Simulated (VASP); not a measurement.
# Ni2N (P4/mmm) in VASP: a series of runs

Runs on Ni2N. Level: PBE. Tasks: relaxation of cell and atoms, single point.

Program: VASP 6.6.1. These are calculated values, not measurements. Logs are shortened: lines on timing, memory, paths and dates and some standing lists are left out, and cuts for length are marked.

### Step 1. The cell of the first run

Symmetry: P4/mmm, No. 123, tetragonal system. Conventional cell: a = 3.580 Å, b = 3.580 Å, c = 2.749 Å, α = 90.00°, β = 90.00°, γ = 90.00°. Within 2.4 Å of Ni (site symmetry mmm) lie 2 N at 1.79 Å. N (site symmetry 4/mmm) has 4 Ni at 1.79 Å within 2.4 Å.

The cell was generated, and may not be a known phase.

### Step 2. Relaxation of cell and atoms, PBE

INCAR

```
SYSTEM = Ni2N
PREC     = Accurate       ! precision mode
ENCUT    = 600            ! plane-wave cutoff, eV
EDIFF    = 1E-7           ! SCF threshold, eV
ISMEAR   = 0              ! smearing method
SIGMA    = 0.1            ! smearing width, eV
LREAL    = .FALSE.        ! projectors in reciprocal space
LASPH    = .TRUE.         ! aspherical terms in the spheres
NELM     = 100            ! most SCF steps
ALGO     = Normal         ! electronic algorithm
ISIF     = 3              ! what is computed and relaxed
LWAVE    = .FALSE.        ! write WAVECAR
LCHARG   = .FALSE.        ! write CHGCAR
GGA      = PE             ! functional
IBRION   = 2              ! ionic algorithm
NSW      = 90             ! ionic steps
EDIFFG   = -0.04          ! ionic threshold
```

KPOINTS

```
regular mesh
0
G
  6 6 6
  0 0 0
```

POSCAR

```
Ni2N
1.0
    3.5796223286      0.0000000000      0.0000000000
    0.0000000000      3.5796223286      0.0000000000
    0.0000000000      0.0000000000      2.7492573581
Ni N
2 1
Direct
    0.5000000000      0.0000000000      0.0000000000
    0.0000000000      0.5000000000      0.0000000000
    0.5000000000      0.5000000000      0.0000000000
```

Potentials or basis: VASP PAW PBE potentials, release 64 (Ni, N).

The run is started by

```sh
$ cat potpaw_PBE.64/Ni/POTCAR potpaw_PBE.64/N/POTCAR > POTCAR
$ mpirun -np 1 vasp_std > vasp.out
```

OUTCAR:

```text
SYSTEM = Ni2N
   PREC = Accurate
   ENCUT = 600
   EDIFF = 1E-7
   ISMEAR = 0
   LREAL = .FALSE.
   LASPH = .TRUE.
   NELM = 100
   ISIF = 3
   GGA = PE
   IBRION = 2
   NSW = 90
   EDIFFG = -0.04

 ion  position               nearest neighbor table
   1  0.500  0.000  0.000-   3 1.79   3 1.79   2 2.53   2 2.53   2 2.53   2 2.53
   2  0.000  0.500  0.000-   3 1.79   3 1.79   1 2.53   1 2.53   1 2.53   1 2.53
   3  0.500  0.500  0.000-   1 1.79   2 1.79   1 1.79   2 1.79

  LATTYP: Found a simple tetragonal cell.
 ALAT       =     3.5796223286
 C/A-ratio  =     0.7680300059

  Lattice vectors:

 A1 = (   3.5796223286,   0.0000000000,   0.0000000000)
 A2 = (   0.0000000000,   3.5796223286,   0.0000000000)
 A3 = (   0.0000000000,   0.0000000000,   2.7492573581)

Analysis of symmetry for initial positions (statically):
=====================================================================
 Subroutine PRICEL returns:
 Original cell was already a primitive cell.

 Routine SETGRP: Setting up the symmetry group for a
 simple tetragonal supercell.

 Subroutine GETGRP returns: Found 16 space group operations
 (whereof 16 operations were pure point group operations)
 out of a pool of 16 trial point group operations.

The static configuration has the point symmetry D_4h.

Analysis of symmetry for dynamics (positions and initial velocities):
=====================================================================
 Subroutine PRICEL returns:
 Original cell was already a primitive cell.

 Routine SETGRP: Setting up the symmetry group for a
 simple tetragonal supercell.

 Subroutine GETGRP returns: Found 16 space group operations
 (whereof 16 operations were pure point group operations)
 out of a pool of 16 trial point group operations.

The dynamic configuration has the point symmetry D_4h.

 Subroutine INISYM returns: Found 16 space group operations
 (whereof 16 operations are pure point group operations),
 and found     1 'primitive' translations

----------------------------------------------------------------------------------------

                                     Primitive cell

  volume of cell :      35.2281

  direct lattice vectors                    reciprocal lattice vectors
     3.579622329  0.000000000  0.000000000     0.279359080  0.000000000  0.000000000
     0.000000000  3.579622329  0.000000000     0.000000000  0.279359080  0.000000000
     0.000000000  0.000000000  2.749257358     0.000000000  0.000000000  0.363734591

  length of vectors
     3.579622329  3.579622329  2.749257358     0.279359080  0.279359080  0.363734591

  position of ions in fractional coordinates (direct lattice)
     0.500000000  0.000000000  0.000000000
     0.000000000  0.500000000  0.000000000
     0.500000000  0.500000000  0.000000000

  ion indices of the primitive-cell ions
   primitive index   ion index
                 1           1
                 2           2
                 3           3

----------------------------------------------------------------------------------------

 KPOINTS: regular mesh

Automatic generation of k-mesh.
 Grid dimensions read from file:
 generate k-points for:    6    6    6

 Generating k-lattice:

  Cartesian coordinates                     Fractional coordinates (reciprocal lattice)
     0.046559847  0.000000000  0.000000000     0.166666667  0.000000000  0.000000000
     0.000000000  0.046559847  0.000000000     0.000000000  0.166666667  0.000000000
     0.000000000  0.000000000  0.060622432     0.000000000  0.000000000  0.166666667

  Length of vectors
     0.046559847  0.046559847  0.060622432

  Shift w.r.t. Gamma in fractional coordinates (k-lattice)
     0.000000000  0.000000000  0.000000000

 Subroutine IBZKPT returns following result:
 ===========================================

 Found     40 irreducible k-points:

 Following reciprocal coordinates:
            Coordinates               Weight
  0.000000  0.000000  0.000000      1.000000
  0.166667  0.000000  0.000000      4.000000
  0.333333  0.000000  0.000000      4.000000
  0.500000  0.000000  0.000000      2.000000
  0.166667  0.166667  0.000000      4.000000
  0.333333  0.166667  0.000000      8.000000
[... 16 lines left out ...]
  0.333333  0.000000  0.333333      8.000000
  0.500000  0.000000  0.333333      4.000000
 [... further k-points ...]
   k-points           NKPTS =     40   k-points in BZ     NKDIM =     40   number of bands    NBANDS=     16
   number of dos      NEDOS =    301   number of ions     NIONS =      3
   total plane-waves  NPLWV =  21600
   dimension x,y,z NGX =    30 NGY =   30 NGZ =   24
   dimension x,y,z NGXF=    60 NGYF=   60 NGZF=   48
   ions per type =               2   1
   NGX,Y,Z   is equivalent  to a cutoff of  13.93, 13.93, 14.51 a.u.
   NGXF,Y,Z  is equivalent  to a cutoff of  27.87, 27.87, 29.03 a.u.
 SYSTEM =  Ni2N
   PREC   = accura    normal or accurate (medium, high low for compatibility)
   ISTART =      0    job   : 0-new  1-cont  2-samecut
   ICHARG =      2    charge: 1-file 2-atom 10-const
   ISPIN  =      1    spin polarized calculation?
   LNONCOLLINEAR =      F non collinear calculations
   LSORBIT =      F    spin-orbit coupling
   LASPH  =      T    aspherical Exc in radial PAW
   ENCUT  =  600.0 eV  44.10 Ry    6.64 a.u.   7.15  7.15  5.49*2*pi/ulx,y,z
   NELM   =    100;   NELMIN=  2; NELMDL= -5     # of ELM steps
   EDIFF  = 0.1E-06   stopping-criterion for ELM
   LREAL  =      F    real-space projection
   EDIFFG = -.4E-01   stopping-criterion for IOM
   NSW    =     90    number of steps for IOM
   IBRION =      2    ionic relax: 0-MD 1-quasi-New 2-CG
   NFREE  =      1    steps in history (QN), initial steepest desc. (CG)
   ISIF   =      3    stress and relaxation
   ISYM   =      2    0-nonsym 1-usesym 2-fastsym
   POTIM  = 0.5000    time-step for ionic-motion
   TEBEG  =    0.0;   TEEND  =   0.0 temperature during run
   PSTRESS=    0.0 pullay stress
   NELECT =      25.0000    total number of electrons
   NUPDOWN=      -1.0000    fix difference up-down
   EMIN   =  10.00;   EMAX   =-10.00  energy-range for DOS
   EFERMI =   0.00;   METHOD = LEGACY
   ISMEAR =     0;   SIGMA  =   0.10  broadening in eV -4-tet -1-fermi 0-gaus
   EFERMI_NEDOS =   21; number of points for ismear=-14 and -15
   IALGO  =     38    algorithm
   IMIX   =      4    mixing-type and parameters
     AMIX     =   0.40;   BMIX     =  1.00
     AMIX_MAG =   1.60;   BMIX_MAG =  1.00
  volume/ion in A,a.u.               =      11.74        79.24
  Fermi-wavevector in a.u.,A,eV,Ry     =   1.460242  2.759458 29.011802  2.132307
  Thomas-Fermi vector in A             =   2.576715
   LORBIT       =      0    0 simple, 1 ext, 2 COOP (PROOUT), +10 PAW based schemes
   GGA     = PE    functional components
   LHFCALC =     F    Hartree Fock is set to
   AEXX    =    0.0000 exact exchange contribution
   IVDW    =     0    specifies the selected vdW correction
   LEPSILON=     F    determine dielectric tensor
   LRPA    =     F    only Hartree local field effects (RPA)
 conjugate gradient relaxation of ions
 non-spin polarized calculation
 Gauss-broadening in eV      SIGMA  =   0.10
  energy-cutoff  :      600.00
  volume of cell :       35.23
 maximum number of plane-waves:      1196
 NGX is ok and might be reduce to    30
   NGX = 15   NGY = 15   NGZ = 11

 number of electron      25.0000007 magnetization

 Free energy of the ion-electron system (eV)
  ---------------------------------------------------
  ext. energy  EPLUGINS =         0.00000000
  ---------------------------------------------------
  free energy    TOTEN  =       -18.22479892 eV

  energy without entropy =      -18.20949870  energy(sigma->0) =      -18.21714881

 E-fermi :   6.2296     XC(G=0): -11.6437

 val. band max:        6.2024158532   @ k =   0.5000   0.1667   0.5000
 cond. band min:       6.2455574612   @ k =   0.1667   0.0000   0.5000
 fundamental gap:      0.0431416080
 Fermi energy:         6.2296262370

 k-point     1 :       0.0000    0.0000    0.0000
  band No.  band energies     occupation
      1     -10.5406      2.00000
      2       1.3698      2.00000
      3       1.8415      2.00000
      4       1.8415      2.00000
      5       2.6768      2.00000
      6       3.5992      2.00000
[... 8 lines left out ...]
     15       9.1199      0.00000
     16      13.6970      0.00000

 k-point     2 :       0.1667    0.0000    0.0000
  band No.  band energies     occupation
      1     -10.3817      2.00000
      2       0.7054      2.00000
      3       1.4269      2.00000
      4       1.6758      2.00000
      5       3.1075      2.00000
      6       3.6853      2.00000
[... 8 lines left out ...]
     15       9.6256      0.00000
     16      12.8832      0.00000

 k-point     3 :       0.3333    0.0000    0.0000
  band No.  band energies     occupation
      1     -10.0275      2.00000
      2      -0.8011      2.00000
      3       0.9670      2.00000
      4       2.2082      2.00000
      5       3.2448      2.00000
      6       3.5652      2.00000
[... 8 lines left out ...]
     15      10.2585      0.00000
     16      11.9890      0.00000

 k-point     4 :       0.5000    0.0000    0.0000
  band No.  band energies     occupation
      1      -9.8270      2.00000
      2      -1.4542      2.00000
      3       0.7971      2.00000
      4       2.6552      2.00000
      5       3.0344      2.00000
      6       3.4577      2.00000
[... 8 lines left out ...]
     15      10.3164      0.00000
     16      11.8226      0.00000

 k-point     5 :       0.1667    0.1667    0.0000
  band No.  band energies     occupation
      1     -10.2213      2.00000
      2       0.5227      2.00000
      3       0.5481      2.00000
      4       1.8825      2.00000
      5       3.3163      2.00000
      6       3.4389      2.00000
[... 8 lines left out ...]
     15      10.1125      0.00000
     16      13.2215      0.00000

 k-point     6 :       0.3333    0.1667    0.0000
  band No.  band energies     occupation
      1      -9.8633      2.00000
      2      -0.8862      2.00000
      3       0.2470      2.00000
      4       2.3936      2.00000
      5       2.9535      2.00000
      6       3.7336      2.00000
[... 8 lines left out ...]
     15      10.6077      0.00000
     16      11.7821      0.00000
[... 267 lines left out ...]
 k-point    21 :       0.0000    0.0000    0.3333
  band No.  band energies     occupation
      1      -9.9065      2.00000
      2       1.1779      2.00000
      3       2.3367      2.00000
      4       2.3367      2.00000
      5       2.8045      2.00000
      6       3.0356      2.00000
[... 8 lines left out ...]
     15       9.4127      0.00000
     16      14.0486      0.00000

 k-point    22 :       0.1667    0.0000    0.3333
  band No.  band energies     occupation
      1      -9.7491      2.00000
      2       1.0699      2.00000
      3       1.2644      2.00000
      4       1.8377      2.00000
      5       3.0829      2.00000
      6       3.2745      2.00000
[... 8 lines left out ...]
     15       9.8351      0.00000
     16      13.6148      0.00000

 k-point    23 :       0.3333    0.0000    0.3333
  band No.  band energies     occupation
      1      -9.3990      2.00000
      2      -0.2731      2.00000
      3       0.8943      2.00000
      4       1.3560      2.00000
      5       3.3409      2.00000
      6       3.6932      2.00000
[... 8 lines left out ...]
     15      10.6255      0.00000
     16      12.2656      0.00000

 k-point    24 :       0.5000    0.0000    0.3333
  band No.  band energies     occupation
      1      -9.2010      2.00000
      2      -0.9176      2.00000
      3       0.7986      2.00000
      4       1.1810      2.00000
      5       3.5393      2.00000
      6       3.8614      2.00000
[... 8 lines left out ...]
     15      11.0576      0.00000
     16      11.6379      0.00000

 [... further k-points ...]
[... 5 lines left out ...]
  --------------------------------------------------------------------------------------
  -------------------------------------------------------------------------------------
  Total        0.0438403      0.0438403     -0.0160000      0.0000000      0.0000000      0.0000000
  in kB        1.9938590      1.9938590     -0.7276809      0.0000000      0.0000000      0.0000000
  external PRESSURE =       1.0866790 kB  Pullay stress =       0.0000000 kB

 VOLUME and BASIS-vectors are now :
 -----------------------------------------------------------------------------
  energy-cutoff  :      600.00
  volume of cell :       35.23
      direct lattice vectors                 reciprocal lattice vectors
     3.579622329  0.000000000  0.000000000     0.279359080  0.000000000  0.000000000
     0.000000000  3.579622329  0.000000000     0.000000000  0.279359080  0.000000000
     0.000000000  0.000000000  2.749257358     0.000000000  0.000000000  0.363734591

 POSITION                                       TOTAL-FORCE (eV/Angst)
 -----------------------------------------------------------------------------------
      1.78981      0.00000      0.00000         0.000000      0.000000      0.000000
      0.00000      1.78981      0.00000         0.000000      0.000000      0.000000
      1.78981      1.78981      0.00000         0.000000      0.000000      0.000000
 -----------------------------------------------------------------------------------
    total drift:                                0.000000     -0.000000      0.000000

  FREE ENERGIE OF THE ION-ELECTRON SYSTEM (eV)
  ---------------------------------------------------
  free  energy   TOTEN  =       -18.2247989194 eV

  energy  without entropy=      -18.2094986988  energy(sigma->0) =      -18.21714881

 reached required accuracy - stopping structural energy minimisation
```

Wall time 14 s (1 thread of Intel Xeon 6975P-C (Granite Rapids), shared host); peak memory 0.17 GiB.

Results:

```
Free energy             : -18.2248 eV
Pressure after relaxing : 0.1 GPa
Band gap on the k mesh  : zero (an odd number of electrons rules out a gap without spin polarisation)
```

Final structure:
```
Ni N
1.0
     3.57962    0.00000    0.00000
     0.00000    3.57962    0.00000
     0.00000    0.00000    2.74926
Ni N
2 1
Direct
  0.50000 0.00000 0.00000
  0.00000 0.50000 0.00000
  0.50000 0.50000 0.00000
```

Levels at points of the mesh, in eV from the Fermi level:
| k point | band 9 | band 10 | band 11 | band 12 | band 13 | band 14 | band 15 | band 16 |
| --- | --- | --- | --- | --- | --- | --- | --- | --- |
| (0.00, 0.00, 0.00) | -1.81 | -1.23 | -1.04 | -0.76 | -0.76 | -0.59 | 2.89 | 7.47 |
| (0.50, 0.00, 0.00) | -1.68 | -1.36 | -0.99 | -0.90 | -0.10 | 1.11 | 4.09 | 5.59 |
| (0.50, 0.50, 0.00) | -1.41 | -1.19 | -0.52 | -0.49 | 0.60 | 0.60 | 2.04 | 8.84 |
| (0.00, 0.00, 0.50) | -1.62 | -1.22 | -1.22 | -0.57 | -0.24 | -0.23 | 3.58 | 5.86 |
| (0.50, 0.00, 0.50) | -1.57 | -1.28 | -0.52 | -0.18 | 0.06 | 0.54 | 3.09 | 6.63 |
| (0.50, 0.50, 0.50) | -0.83 | -0.40 | -0.40 | 0.97 | 1.94 | 1.94 | 3.23 | 3.68 |

Caveat: the k points lie up to 0.38 Å⁻¹ apart in the final cell, too coarse for converged energies and pressures of a metal; the run has no spin polarisation.

(Part 1 of 2 ends here.)

The gap in the log of VASP goes by the Fermi energy; the results here count the filled bands.